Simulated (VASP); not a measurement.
# WSe2 in VASP: relaxation of the atoms with PBE+D3(BJ)

Aim: the relaxation of the atoms of WSe2 with PBE+D3(BJ).

All numbers are computed with VASP 6.6.1; they aren't measurements. Logs are shortened: lines on timing, memory, paths and dates and some standing lists are left out, and cuts for length are marked.

**1. The cell of the first run**

The cell holds a sheet with vacuum, 6 atoms: a = 3.282 Å, b = 3.282 Å, c = 27.830 Å, α = 90.00°, β = 90.00°, γ = 120.00°.

**2. Relaxation of the atoms, PBE+D3(BJ)**

The input, INCAR:

```
  PREC = Accurate
  ENCUT = 520
  EDIFF = 1E-6
  ISMEAR = 0
  SIGMA = 0.02
  LREAL = F
  LASPH = T
  NELM = 100
  ALGO = Normal
  ISIF = 2
  LWAVE = F
  LCHARG = F
  LDIPOL = T
  IDIPOL = 3
  DIPOL = 0.5 0.5 0.500
  GGA = PE
  IVDW = 12
  IBRION = 2
  NSW = 100
  EDIFFG = -0.005
  KPAR = 4
```

The input, KPOINTS:

```
regular mesh
0
Gamma
  12 12 1
```

The input, POSCAR:

```
WSe2
1.0
    3.2820000000      0.0000000000      0.0000000000
   -1.6410000000      2.8422953752      0.0000000000
    0.0000000000      0.0000000000     27.8300000000
Se W
4 2
Direct
    0.6666666667      0.3333333333      0.3233920230
    0.6666666667      0.3333333333      0.4437657204
    0.3333333333      0.6666666667      0.5562342796
    0.3333333333      0.6666666667      0.6766079770
    0.3333333333      0.6666666667      0.3835788717
    0.6666666667      0.3333333333      0.6164211283
```

Potentials or basis: VASP PAW PBE potentials, release 64 (Se, W_sv).

Started as:

```
cat potpaw_PBE.64/Se/POTCAR potpaw_PBE.64/W_sv/POTCAR > POTCAR
mpirun -np 4 vasp_std > vasp.out
```

OUTCAR:

```text
PREC = Accurate
   ENCUT = 520
   EDIFF = 1E-6
   ISMEAR = 0
   LREAL = F
   LASPH = T
   NELM = 100
   ISIF = 2
   GGA = PE
   IVDW = 12
   IBRION = 2
   NSW = 100
   EDIFFG = -0.005
 IVDW          = 12

 ion  position               nearest neighbor table
   1  0.667  0.333  0.323-   5 2.53   5 2.53   5 2.53
   2  0.667  0.333  0.444-   5 2.53   5 2.53   5 2.53
   3  0.333  0.667  0.556-   6 2.53   6 2.53   6 2.53
   4  0.333  0.667  0.677-   6 2.53   6 2.53   6 2.53
   5  0.333  0.667  0.384-   2 2.53   1 2.53   2 2.53   1 2.53   2 2.53   1 2.53
   6  0.667  0.333  0.616-   3 2.53   4 2.53   3 2.53   4 2.53   3 2.53   4 2.53

  LATTYP: Found a hexagonal cell.
 ALAT       =     3.2820000000
 C/A-ratio  =     8.4795856185

  Lattice vectors:

 A1 = (   3.2820000000,   0.0000000000,   0.0000000000)
 A2 = (  -1.6410000000,   2.8422953752,   0.0000000000)
 A3 = (   0.0000000000,   0.0000000000,  27.8300000000)

Analysis of symmetry for initial positions (statically):
=====================================================================
 Subroutine PRICEL returns:
 Original cell was already a primitive cell.

 Routine SETGRP: Setting up the symmetry group for a
 hexagonal supercell.

 Subroutine GETGRP returns: Found 12 space group operations
 (whereof 12 operations were pure point group operations)
 out of a pool of 24 trial point group operations.

The static configuration has the point symmetry D_3d.

Analysis of symmetry for dynamics (positions and initial velocities):
=====================================================================
 Subroutine PRICEL returns:
 Original cell was already a primitive cell.

 Routine SETGRP: Setting up the symmetry group for a
 hexagonal supercell.

 Subroutine GETGRP returns: Found 12 space group operations
 (whereof 12 operations were pure point group operations)
 out of a pool of 24 trial point group operations.

The dynamic configuration has the point symmetry D_3d.

 Subroutine INISYM returns: Found 12 space group operations
 (whereof 12 operations are pure point group operations),
 and found     1 'primitive' translations

----------------------------------------------------------------------------------------

                                     Primitive cell

  volume of cell :     259.6097

  direct lattice vectors                    reciprocal lattice vectors
     3.282000000  0.000000000  0.000000000     0.304692261  0.175914159  0.000000000
    -1.641000000  2.842295375  0.000000000     0.000000000  0.351828318  0.000000000
     0.000000000  0.000000000 27.830000000     0.000000000  0.000000000  0.035932447
[... 103 lines left out ...]
   IALGO  =     38    algorithm
   IMIX   =      4    mixing-type and parameters
     AMIX     =   0.40;   BMIX     =  1.00
     AMIX_MAG =   1.60;   BMIX_MAG =  1.00
  volume/ion in A,a.u.               =      43.27       291.99
  Fermi-wavevector in a.u.,A,eV,Ry     =   0.957861  1.810094 12.483302  0.917497
  Thomas-Fermi vector in A             =   2.086916
   LORBIT       =      0    0 simple, 1 ext, 2 COOP (PROOUT), +10 PAW based schemes
   GGA     = PE    functional components
   LHFCALC =     F    Hartree Fock is set to
   AEXX    =    0.0000 exact exchange contribution
   IVDW    =    12    specifies the selected vdW correction
   LEPSILON=     F    determine dielectric tensor
   LRPA    =     F    only Hartree local field effects (RPA)
 conjugate gradient relaxation of ions
 non-spin polarized calculation
 Gauss-broadening in eV      SIGMA  =   0.02
  energy-cutoff  :      520.00
  volume of cell :      259.61
 maximum number of plane-waves:      7062
   NGX = 13   NGY = 13   NGZ =103

--------------------------------------- Ionic step        1  -------------------------------------------

 number of electron      51.9999989 magnetization

 Free energy of the ion-electron system (eV)
  ---------------------------------------------------
  ext. energy  EPLUGINS =         0.00000000
  ---------------------------------------------------
  free energy    TOTEN  =       -43.16185885 eV

  energy without entropy =      -43.16185885  energy(sigma->0) =      -43.16185885

------------------------ aborting loop because EDIFF is reached ----------------------------------------

 Edisp (eV)   -2.40736

 E8    (eV) :    -1.1077
[... 117 lines left out ...]
  FREE ENERGIE OF THE ION-ELECTRON SYSTEM (eV)
  ---------------------------------------------------
  free  energy   TOTEN  =       -45.5756978517 eV

  energy  without entropy=      -45.5756978517  energy(sigma->0) =      -45.57569785

 dipolmoment           0.000000      0.000000      0.000000 electrons x Angstroem

[... ionic steps 4 to 15 ...]

--------------------------------------- Ionic step       16  -------------------------------------------

 number of electron      51.9999996 magnetization

------------------------ aborting loop because EDIFF is reached ----------------------------------------
[... 83 lines left out ...]
--------------------------------------- Ionic step       18  -------------------------------------------

 number of electron      51.9999996 magnetization

 dipolmoment           0.000000      0.000000     -0.000000 electrons x Angstroem

 Free energy of the ion-electron system (eV)
  ---------------------------------------------------
  ext. energy  EPLUGINS =         0.00000000
  ---------------------------------------------------
  free energy    TOTEN  =       -43.15675185 eV

  energy without entropy =      -43.15675185  energy(sigma->0) =      -43.15675185

 E-fermi :   0.4611     XC(G=0):  -5.3968

 val. band max:        0.2383561400   @ k =   0.0000   0.0000   0.0000
 cond. band min:       1.5208181103   @ k =   0.1667   0.1667   0.0000
 fundamental gap:      1.2824619703
 Fermi energy:         0.4610755745

 k-point     1 :       0.0000    0.0000    0.0000
  band No.  band energies     occupation
      1     -73.9273      2.00000
      2     -73.9273      2.00000
      3     -38.1742      2.00000
      4     -38.1742      2.00000
      5     -38.0378      2.00000
      6     -38.0378      2.00000
[... 635 lines left out ...]
     30       3.1697      0.00000
     31       3.5655      0.00000

------------------------ aborting loop because EDIFF is reached ----------------------------------------

 vacuum level on the upper side and lower side of the slab       (xc-potential included)        -0.067        -0.067

 Edisp (eV)   -2.42026

 E8    (eV) :    -1.1135

  FORCE on cell =-STRESS in cart. coord.  units (eV):
  Direction    XX          YY          ZZ          XY          YZ          ZX
  --------------------------------------------------------------------------------------
  -------------------------------------------------------------------------------------
  Total       0.10424     0.10424    -0.02666     0.00000     0.00000    -0.00000
  in kB       0.64333     0.64333    -0.16455     0.00000     0.00000    -0.00000
  external pressure =        0.37 kB  Pullay stress =        0.00 kB
[... 21 lines left out ...]
  FREE ENERGIE OF THE ION-ELECTRON SYSTEM (eV)
  ---------------------------------------------------
  free  energy   TOTEN  =       -45.5770102393 eV

  energy  without entropy=      -45.5770102393  energy(sigma->0) =      -45.57701024

 reached required accuracy - stopping structural energy minimisation

 vacuum level on the upper side and lower side of the slab         5.122         5.122
```

CONTCAR:

```text
WSe2
   1.00000000000000
     3.2820000000000000    0.0000000000000000    0.0000000000000000
    -1.6410000000000000    2.8422953752000000    0.0000000000000000
     0.0000000000000000    0.0000000000000000   27.8299999999999983
  Se              W
     4     2
Direct
     0.6666666667000030    0.3333333332999970    0.3242016073610229
     0.6666666667000030    0.3333333332999970    0.4454734454613907
     0.3333333332999970    0.6666666667000030    0.5545265545386091
     0.3333333332999970    0.6666666667000030    0.6757983926389771
     0.3333333332999970    0.6666666667000030    0.3848500288622042
     0.6666666667000030    0.3333333332999970    0.6151499711377958

  0.00000000E+00  0.00000000E+00  0.00000000E+00
  0.00000000E+00  0.00000000E+00  0.00000000E+00
  0.00000000E+00  0.00000000E+00  0.00000000E+00
  0.00000000E+00  0.00000000E+00  0.00000000E+00
  0.00000000E+00  0.00000000E+00  0.00000000E+00
  0.00000000E+00  0.00000000E+00  0.00000000E+00
```

It took 9.9 min on 4 MPI ranks of Oxide Virtual Turin-like, shared host; peak memory 0.43 GiB.

What came out:

```
Free energy                : -45.5770 eV
Energy gained by relaxing  : 1.3 meV/atom
Ionic steps                : 18
Band gap on the k mesh     : 1.28 eV (least direct gap 1.63 eV)
Dispersion energy per atom : -0.403 eV
```

The path:
```
step  energy change (eV)  largest force (eV/Å)  pressure (GPa)
   1              0.0000                0.2556            0.53
   2             -0.0064                0.0465            0.05
   3             -0.0065                0.0174           -0.03
   4             -0.0065                0.0186           -0.02
   5             -0.0065                0.0208           -0.02
   6             -0.0066                0.0592           -0.02
   7             -0.0066                0.0598           -0.02
   8             -0.0066                0.0599           -0.02
   9             -0.0067                0.0582           -0.02
  10             -0.0068                0.0561           -0.02
  11             -0.0070                0.0551           -0.02
  12             -0.0073                0.0456           -0.02
  13             -0.0077                0.0307           -0.02
  14             -0.0077                0.0360           -0.02
  15             -0.0077                0.0440            0.04
  16             -0.0078                0.0153            0.02
  17             -0.0078                0.0096            0.05
  18             -0.0078                0.0012            0.04
```

Final structure:
```yaml
crystal:
  lattice:
    - [3.28200, 0.00000, 0.00000]
    - [-1.64100, 2.84230, 0.00000]
    - [0.00000, 0.00000, 27.83000]
  atoms:
    - { symbol: Se, position: [0.66667, 0.33333, 0.32420] }
    - { symbol: Se, position: [0.66667, 0.33333, 0.44547] }
    - { symbol: Se, position: [0.33333, 0.66667, 0.55453] }
    - { symbol: Se, position: [0.33333, 0.66667, 0.67580] }
    - { symbol: W, position: [0.33333, 0.66667, 0.38485] }
    - { symbol: W, position: [0.66667, 0.33333, 0.61515] }
```

Caveat: spin-orbit coupling is left out, which moves the levels of the heavy elements.
